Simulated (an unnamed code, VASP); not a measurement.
# CdSe: VASP beside the unnamed code

The input POSCAR:

```
CdSe
1.0
    4.3398318052      0.0000000000      0.0000000000
   -2.1699159026      3.7584045914      0.0000000000
    0.0000000000      0.0000000000      7.0784044757
Cd Se
2 2
Direct
    0.3333333333      0.6666666667      0.0000569597
    0.6666666667      0.3333333333      0.5000569597
    0.3333333333      0.6666666667      0.3759430403
    0.6666666667      0.3333333333      0.8759430403
```

The input INCAR.step1:

```
  PREC = Accurate
  ENCUT = 520
  ISMEAR = 0
  SIGMA = 0.01
  LREAL = False
  LASPH = True
  NELM = 80
  NBANDS = 26
  GGA = PE
  ALGO = Normal
  EDIFF = 1E-4
  LWAVE = True
  LCHARG = False
```

INCAR.step2

```
  PREC = Accurate
  ENCUT = 520
  EDIFF = 1E-7
  ISMEAR = 0
  SIGMA = 0.01
  LREAL = False
  LASPH = True
  NELM = 80
  ALGO = Normal
  ISIF = 2
  LWAVE = False
  LCHARG = False
  METAGGA = R2SCAN
  LMIXTAU = True
  NBANDS = 26
  ISTART = 1
```

File KPOINTS:

```
regular mesh
0
Gamma
  9 9 6
```

Input for the unnamed code:

```yaml
crystal:
  lattice:
    - [4.3398318052, 0.0, 0.0]
    - [-2.1699159026, 3.7584045914, 0.0]
    - [0.0, 0.0, 7.0784044757]
  atoms:
    - { symbol: Cd, position: [0.3333333333, 0.6666666667, 5.69597e-05] }
    - { symbol: Cd, position: [0.6666666667, 0.3333333333, 0.5000569597] }
    - { symbol: Se, position: [0.3333333333, 0.6666666667, 0.3759430403] }
    - { symbol: Se, position: [0.6666666667, 0.3333333333, 0.8759430403] }
basis:
  ecutwfc: 600.0
  xc_grid: 2
kpoints:
  mp_grid: { grid: [9, 9, 6] }
hamiltonian:
  xc: r2scan
  pseudopotentials: { kind: paw, paw: { folder: soft_1 } }
scf:
  occupations: { method: fixed }
output:
  forces: true
  stress: true
  eigenvalues: true
  polarization: {}
```

Change from the starting cell: polar distortion scaled by 1.00.

Alike in both runs: task single point; functional r2SCAN; k mesh 9 × 9 × 6; no spin polarisation.

|  | VASP | unnamed code |
| --- | --- | --- |
| version | VASP 6.6.1 | unnamed code |
| potentials or method | VASP PAW PBE potentials, release 64 (Cd, Se) | scalar-relativistic, plane waves, PAW |
| plane-wave cutoff (eV) | 520 | 600 |
| occupations | gaussian, width 0.01 eV | fixed |
| valence electrons in the cell | 36 | 72 |

The unnamed code gave:

* gap on the k mesh at the Fermi level (eV): 1.10
* least direct gap on the mesh (eV): 1.10
* pressure (GPa): 0.0

Question: What did VASP give for the same quantities?

Answer: gap on the k mesh at the Fermi level (eV): 1.09; least direct gap on the mesh (eV): 1.09; pressure (GPa): 0.2.

VASP's potentials were made for PBE, not for r2SCAN. VASP's potentials hold 36 valence electrons a cell and the unnamed code's 72, so a difference there can come from the potentials and not from the codes.

Cost of the runs:

|  | VASP | unnamed code |
| --- | --- | --- |
| wall time | not given | 16 s |
| run on | 1 core | 4 threads |
| processor | AMD EPYC 9R45 (Zen 5) | Intel Xeon 6975P-C (Granite Rapids) |
| launch command | `mpirun -np 1 vasp_std > vasp.out` | `dft run input.yaml --threads 4 --pin off --max-ram 10240MiB --backend cpu --events-out ev --progress --plain --runs-dir out` |

Each time is that of a single run on a shared host, so it is rough. A run may also have computed things that aren't shown. The unnamed code was a development build.
